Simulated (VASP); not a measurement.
# Ge in VASP: notebook

Ge is run at these levels: r2SCAN; tasks: single point.

All numbers are computed with VASP 6.6.1; they aren't measurements. Logs are shortened: lines on timing, memory, paths and dates and some standing lists are left out, and cuts for length are marked.

## 1. The cell of the first run

The cell holds a slab with vacuum, 4 atoms: a = 4.012 Å, b = 4.012 Å, c = 20.095 Å, α = 90.00°, β = 90.00°, γ = 120.00°.

## 2. Single point, r2SCAN

The input, POSCAR:

```
Ge
1.0
    4.0122815186      0.0000000000      0.0000000000
   -2.0061407593      3.4747377222      0.0000000000
    0.0000000000      0.0000000000     20.0950000000
Ge
4
Direct
    0.1666666665      0.3333333335      0.3981085424
    0.5000000005      0.9999999995      0.4388651257
    0.5000000005      0.9999999995      0.5611348747
    0.8333333335      0.6666666665      0.6018914576
```

The input, INCAR.step1:

```
SYSTEM = Ge
PREC = Accurate
ENCUT = 520
ISMEAR = -1
SIGMA = 0.02
LREAL = .False.
LASPH = .True.
NELM = 100
LDIPOL = .True.
IDIPOL = 3
DIPOL = 0.5 0.5 0.500
NBANDS = 36
GGA = PE
ALGO = Normal
EDIFF = 1E-4
LWAVE = .True.
LCHARG = .False.
```

The input, INCAR.step2:

```
SYSTEM = Ge
PREC = Accurate
ENCUT = 520
EDIFF = 1E-7
ISMEAR = -1
SIGMA = 0.02
LREAL = .False.
LASPH = .True.
NELM = 100
ALGO = Normal
ISIF = 2
LWAVE = .False.
LCHARG = .True.
LDIPOL = .True.
IDIPOL = 3
DIPOL = 0.5 0.5 0.500
METAGGA = R2SCAN
LMIXTAU = .True.
LELF = .True.
LVHAR = .True.
LVACPOTAV = .True.
NBANDS = 36
ISTART = 1
```

The input, KPOINTS:

```
Automatic mesh
0
Gamma
  9 9 1
  0 0 0
```

Potentials or basis: VASP PAW PBE potentials, release 64 (Ge_d).

The run is started by

```sh
> cat potpaw_PBE.64/Ge_d/POTCAR > POTCAR
> cp INCAR.step1 INCAR
> mpirun -np 1 vasp_std > vasp.out
> cp INCAR.step2 INCAR
> mpirun -np 1 vasp_std > vasp.out
```

OUTCAR:

```text
SYSTEM = Ge
   PREC = Accurate
   ENCUT = 520
   EDIFF = 1E-7
   ISMEAR = -1
   LREAL = .False.
   LASPH = .True.
   NELM = 100
   ISIF = 2
   METAGGA = R2SCAN
   ISTART = 1

 ion  position               nearest neighbor table
   1  0.167  0.333  0.398-   2 2.46   2 2.46   2 2.46
   2  0.500  1.000  0.439-   1 2.46   1 2.46   3 2.46   1 2.46
   3  0.500  1.000  0.561-   4 2.46   2 2.46   4 2.46   4 2.46
   4  0.833  0.667  0.602-   3 2.46   3 2.46   3 2.46

  LATTYP: Found a hexagonal cell.
 ALAT       =     4.0122815186
 C/A-ratio  =     5.0083723953

  Lattice vectors:

 A1 = (   4.0122815186,   0.0000000000,   0.0000000000)
 A2 = (  -2.0061407593,   3.4747377222,   0.0000000000)
 A3 = (   0.0000000000,   0.0000000000,  20.0950000000)

Analysis of symmetry for initial positions (statically):
=====================================================================
 Subroutine PRICEL returns:
 Original cell was already a primitive cell.

 Routine SETGRP: Setting up the symmetry group for a
 hexagonal supercell.

 Subroutine GETGRP returns: Found 12 space group operations
 (whereof  4 operations were pure point group operations)
 out of a pool of 24 trial point group operations.

The static configuration has the point symmetry C_2h.
 The point group associated with its full space group is D_3d.

Analysis of symmetry for dynamics (positions and initial velocities):
=====================================================================
 Subroutine PRICEL returns:
 Original cell was already a primitive cell.

 Routine SETGRP: Setting up the symmetry group for a
 hexagonal supercell.

 Subroutine GETGRP returns: Found 12 space group operations
 (whereof  4 operations were pure point group operations)
 out of a pool of 24 trial point group operations.

The dynamic configuration has the point symmetry C_2h.
 The point group associated with its full space group is D_3d.

 Subroutine INISYM returns: Found 12 space group operations
 (whereof  4 operations are pure point group operations),
 and found     1 'primitive' translations

----------------------------------------------------------------------------------------

                                     Primitive cell

  volume of cell :     280.1570

  direct lattice vectors                    reciprocal lattice vectors
[... 78 lines left out ...]
   EDIFF  = 0.1E-06   stopping-criterion for ELM
   LREAL  =      F    real-space projection
   EDIFFG = 0.1E-05   stopping-criterion for IOM
   NSW    =      0    number of steps for IOM
   IBRION =     -1    ionic relax: 0-MD 1-quasi-New 2-CG
   NFREE  =      0    steps in history (QN), initial steepest desc. (CG)
   ISIF   =      2    stress and relaxation
   ISYM   =      2    0-nonsym 1-usesym 2-fastsym
   POTIM  = 0.5000    time-step for ionic-motion
   TEBEG  =    0.0;   TEEND  =   0.0 temperature during run
   PSTRESS=    0.0 pullay stress
   NELECT =      56.0000    total number of electrons
   NUPDOWN=      -1.0000    fix difference up-down
   EMIN   =  10.00;   EMAX   =-10.00  energy-range for DOS
   EFERMI =   0.00;   METHOD = LEGACY
   ISMEAR =    -1;   SIGMA  =   0.02  broadening in eV -4-tet -1-fermi 0-gaus
   EFERMI_NEDOS =   21; number of points for ismear=-14 and -15
   IALGO  =     38    algorithm
   IMIX   =      4    mixing-type and parameters
     AMIX     =   0.40;   BMIX     =  1.00
     AMIX_MAG =   1.60;   BMIX_MAG =  1.00
  volume/ion in A,a.u.               =      70.04       472.65
  Fermi-wavevector in a.u.,A,eV,Ry     =   0.957202  1.808850 12.466149  0.916236
  Thomas-Fermi vector in A             =   2.086199
   LORBIT       =      0    0 simple, 1 ext, 2 COOP (PROOUT), +10 PAW based schemes
   METAGGA = R2SCAN    functional components
   LHFCALC =     F    Hartree Fock is set to
   AEXX    =    0.0000 exact exchange contribution
   IVDW    =     0    specifies the selected vdW correction
   LEPSILON=     F    determine dielectric tensor
   LRPA    =     F    only Hartree local field effects (RPA)
 non-spin polarized calculation
  energy-cutoff  :      520.00
  volume of cell :      280.16
 maximum number of plane-waves:      7585
 NGX is ok and might be reduce to    30

 number of electron      56.0000076 magnetization

 dipolmoment           0.000000      0.000000     -0.000000 electrons x Angstroem

 Free energy of the ion-electron system (eV)
  ---------------------------------------------------
  ext. energy  EPLUGINS =         0.00000000
  ---------------------------------------------------
  free energy    TOTEN  =       -53.63619730 eV

  energy without entropy =      -53.63613131  energy(sigma->0) =      -53.63616431

 E-fermi :  -1.8191     XC(G=0):  -4.0942

 val. band max:       -1.9594125365   @ k =   0.1111   0.0000   0.0000
 cond. band min:      -1.7104936561   @ k =   0.0000   0.0000   0.0000
 fundamental gap:      0.2489188804
 Fermi energy:        -1.8190697228

 k-point     1 :       0.0000    0.0000    0.0000
  band No.  band energies     occupation
      1     -26.9905      2.00000
      2     -26.9331      2.00000
      3     -26.9331      2.00000
      4     -26.8969      2.00000
      5     -26.8968      2.00000
      6     -26.8517      2.00000
[... 457 lines left out ...]
     35       5.0635      0.00000
     36       5.6750      0.00000

------------------------ aborting loop because EDIFF is reached ----------------------------------------

  FORCE on cell =-STRESS in cart. coord.  units (eV):
  Direction    XX          YY          ZZ          XY          YZ          ZX
  --------------------------------------------------------------------------------------
  -------------------------------------------------------------------------------------
  Total       -0.8054179     -0.8054179      1.2854958     -0.0000000      0.0000000      0.0000000
  in kB       -4.6060688     -4.6060688      7.3515653     -0.0000000      0.0000000      0.0000000
  external PRESSURE =      -0.6201908 kB  Pullay stress =       0.0000000 kB

 VOLUME and BASIS-vectors are now :
 -----------------------------------------------------------------------------
  energy-cutoff  :      520.00
  volume of cell :      280.16
      direct lattice vectors                 reciprocal lattice vectors
     4.012281519  0.000000000  0.000000000     0.249234755  0.143895753  0.000000000
    -2.006140759  3.474737722  0.000000000     0.000000000  0.287791505  0.000000000
     0.000000000  0.000000000 20.095000000     0.000000000  0.000000000  0.049763623

 POSITION                                       TOTAL-FORCE (eV/Angst)
 -----------------------------------------------------------------------------------
     -0.00000      1.15825      7.99999         0.000000     -0.000000      0.226007
      0.00000      3.47474      8.81899         0.000000      0.000000     -0.928269
      0.00000      3.47474     11.27601        -0.000000     -0.000000      0.928269
      2.00614      2.31649     12.09501        -0.000000      0.000000     -0.226007
 -----------------------------------------------------------------------------------
    total drift:                               -0.000002      0.000002     -0.000009

  FREE ENERGIE OF THE ION-ELECTRON SYSTEM (eV)
  ---------------------------------------------------
  free  energy   TOTEN  =       -53.6361973029 eV

  energy  without entropy=      -53.6361313093  energy(sigma->0) =      -53.63616431

 vacuum level on the upper side and lower side of the slab         2.952         2.952
```

OUTCAR.step1:

```text
SYSTEM = Ge
   PREC = Accurate
   ENCUT = 520
   ISMEAR = -1
   LREAL = .False.
   LASPH = .True.
   NELM = 100
[... 688 lines left out ...]
      0.00000      3.47474     11.27601         0.000000     -0.000000      0.870079
      2.00614      2.31649     12.09501        -0.000000      0.000000      0.011929
 -----------------------------------------------------------------------------------
    total drift:                               -0.000002      0.000002     -0.000009

  FREE ENERGIE OF THE ION-ELECTRON SYSTEM (eV)
  ---------------------------------------------------
  free  energy   TOTEN  =       -16.5017413990 eV

  energy  without entropy=      -16.5016618553  energy(sigma->0) =      -16.50170163

 vacuum level on the upper side and lower side of the slab         2.441         2.441
```

Wall time 21 min (1 thread of Intel Xeon Platinum 8259CL at 2.50GHz (Skylake/Cascade Lake), shared host); peak memory 0.43 GiB.

What came out:

```
Free energy            : -53.6362 eV
Largest force          : 0.928 eV/Å
Band gap on the k mesh : zero (bands 28 and 29 overlap by 0.25 eV)
```

Forces on the atoms (eV/Å):
```
Ge   0.000  0.000  0.226
Ge   0.000  0.000 -0.928
Ge   0.000  0.000  0.928
Ge   0.000  0.000 -0.226
```

Levels at points of the mesh, in eV from the Fermi level:
| k point | band 26 | band 27 | band 28 | band 29 | band 30 | band 31 |
| --- | --- | --- | --- | --- | --- | --- |
| (0.00, 0.00, 0.00) | -0.68 | 0.11 | 0.11 | 1.00 | 1.60 | 1.81 |

Caveat: the PAW data sets were made with another functional, which shifts forces and pressure a little.

## 3. Single point, r2SCAN

The input, POSCAR:

```
Ge
1.0
    4.0122815186      0.0000000000      0.0000000000
   -2.0061407593      3.4747377222      0.0000000000
    0.0000000000      0.0000000000     20.0950000000
Ge
4
Direct
    0.1666666667      0.3333333333      0.3975849119
    0.5000000000      1.0000000000      0.4339595951
    0.5000000000      1.0000000000      0.5660404754
    0.8333333333      0.6666666667      0.6024150180
```

The input, INCAR.step1:

```
SYSTEM = Ge
  ALGO = Normal
  DIPOL = 0.5 0.5 0.500
  EDIFF = 1E-4
  ENCUT = 520
  GGA = PE
  IDIPOL = 3
  ISMEAR = -1
  LASPH = .TRUE.
  LCHARG = .FALSE.
  LDIPOL = .TRUE.
  LREAL = .FALSE.
  LWAVE = .TRUE.
  NBANDS = 36
  NELM = 100
  PREC = Accurate
  SIGMA = 0.02
```

The input, INCAR.step2:

```
SYSTEM = Ge
  ALGO = Normal
  DIPOL = 0.5 0.5 0.500
  EDIFF = 1E-6
  ENCUT = 520
  IDIPOL = 3
  ISIF = 2
  ISMEAR = -1
  ISTART = 1
  LASPH = .TRUE.
  LCHARG = .TRUE.
  LDIPOL = .TRUE.
  LELF = .TRUE.
  LMIXTAU = .TRUE.
  LREAL = .FALSE.
  LVACPOTAV = .TRUE.
  LVHAR = .TRUE.
  LWAVE = .FALSE.
  METAGGA = R2SCAN
  NBANDS = 36
  NELM = 100
  PREC = Accurate
  SIGMA = 0.02
```

The input, KPOINTS:

```
k-points
0
G
  9 9 1
  0 0 0
```

Potentials or basis: VASP PAW PBE potentials, release 64 (Ge_d).

The run is started by

```sh
> cat potpaw_PBE.64/Ge_d/POTCAR > POTCAR
> cp INCAR.step1 INCAR
> mpirun -np 1 vasp_std > vasp.out
> cp INCAR.step2 INCAR
> mpirun -np 1 vasp_std > vasp.out
```

It took 15 min on 1 thread of Intel Xeon Platinum 8259CL at 2.50GHz (Skylake/Cascade Lake), shared host; peak memory 0.42 GiB.

Results (log left out):

```
Free energy                     : -53.7098 eV
Largest force                   : 0.016 eV/Å
Band gap on the k mesh          : zero (filled and empty bands touch)
Work function of the upper face : 4.84 eV
Work function of the lower face : 4.84 eV
```

Forces in eV/Å, atoms in the order of the input:
```
Ge   0.000  0.000 -0.012
Ge   0.000  0.000  0.016
Ge   0.000  0.000 -0.016
Ge   0.000  0.000  0.012
```

Levels at points of the mesh, in eV from the Fermi level:
```
           k point  band 26  band 27  band 28  band 29  band 30  band 31
(0.00, 0.00, 0.00)    -0.66    -0.09    -0.09     0.91     1.40     2.11
```

Caveat: the PAW data sets were made with another functional, which shifts forces and pressure a little.

## 4. Single point, r2SCAN

POSCAR is that of step 3.

The input, INCAR.step1:

```
  PREC = Accurate
  ENCUT = 520
  ISMEAR = -1
  SIGMA = 0.02
  LREAL = False
  LASPH = True
  NELM = 80
  LDIPOL = True
  IDIPOL = 3
  DIPOL = 0.5 0.5 0.500
  NBANDS = 36
  GGA = PE
  ALGO = Normal
  EDIFF = 1E-4
  LWAVE = True
  LCHARG = False
```

The input, INCAR.step2:

```
  PREC = Accurate
  ENCUT = 520
  EDIFF = 1E-6
  ISMEAR = -1
  SIGMA = 0.02
  LREAL = False
  LASPH = True
  NELM = 80
  ALGO = Normal
  ISIF = 2
  LWAVE = False
  LCHARG = False
  LDIPOL = True
  IDIPOL = 3
  DIPOL = 0.5 0.5 0.500
  METAGGA = R2SCAN
  LMIXTAU = True
  NBANDS = 36
  ISTART = 1
```

The input, KPOINTS:

```
Automatic mesh
0
Gamma
  9 9 1
```

The run is started by

```sh
> cat potpaw_PBE.64/Ge_d/POTCAR > POTCAR
> cp INCAR.step1 INCAR
> mpirun -np 1 vasp_std > vasp.out
> cp INCAR.step2 INCAR
> mpirun -np 1 vasp_std > vasp.out
```

Run time: 14 min. Hardware: 1 thread of Intel Xeon Platinum 8259CL at 2.50GHz (Skylake/Cascade Lake), shared host; peak memory 0.42 GiB.

Results (log left out):

| Item | Value |
| --- | --- |
| Free energy | -53.7098 eV |
| Largest force | 0.016 eV/Å |
| Band gap on the k mesh | zero (filled and empty bands touch) |

Forces in eV/Å, atoms in the order of the input:
```
Ge   0.000  0.000 -0.012
Ge   0.000  0.000  0.016
Ge   0.000  0.000 -0.016
Ge   0.000  0.000  0.012
```

Levels at points of the mesh, in eV from the Fermi level:
| k point | band 25 | band 26 | band 27 | band 28 | band 29 | band 30 | band 31 | band 32 |
| --- | --- | --- | --- | --- | --- | --- | --- | --- |
| (0.00, 0.00, 0.00) | -0.66 | -0.66 | -0.09 | -0.09 | 0.91 | 1.40 | 2.11 | 3.98 |

Caveat: the PAW data sets were made with another functional, which shifts forces and pressure a little.

(Continued in part 2 of 2.)

The gap in the log of VASP goes by the Fermi energy; the results here count the filled bands.